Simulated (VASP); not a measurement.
Ti, 3 atoms in the cell. It takes space group P6/mmm (No. 191, hexagonal). The conventional cell has a = 4.488 Å, b = 4.488 Å, c = 3.134 Å, α = 90.00°, β = 90.00°, γ = 120.00°. Ti (site symmetry 6/mmm) has 14 Ti at 3.03 to 3.13 Å within 4.0 Å. Ti (site symmetry -6m2) has 11 Ti at 2.59 to 3.13 Å within 3.4 Å. This isn't the form of Ti at room conditions, which is hcp.

```yaml
Program: VASP 6.6.1
Task: single point
Functional: PBEsol
Potentials_or_basis: VASP PAW PBE potentials, release 64 (Ti_sv)
Cutoff: 550 eV
k_mesh: 12 × 12 × 14
Occupations: gaussian, width 0.15 eV
Spin: no spin polarisation
Dipole_correction: no
Second_try: not_converged
Further_INCAR_settings: ALGO = All; EDIFF = 1e-06; NBANDS = 25
```

Potentials or basis: VASP PAW PBE potentials, release 64 (Ti_sv).

The run is started by

```console
$ cat potpaw_PBE.64/Ti_sv/POTCAR > POTCAR
$ mpirun -np 4 vasp_std > vasp.out
```

Hardware: 4 MPI ranks on AMD EPYC 7R13 Processor (Zen 3), with other jobs on the host.

Q: Estimate the wall time of this run.

A: It took 92 s on 4 MPI ranks on AMD EPYC 7R13 Processor (Zen 3) (shared host), peak memory 0.46 GiB a rank. Counts: scf iterations 36, k points 152.
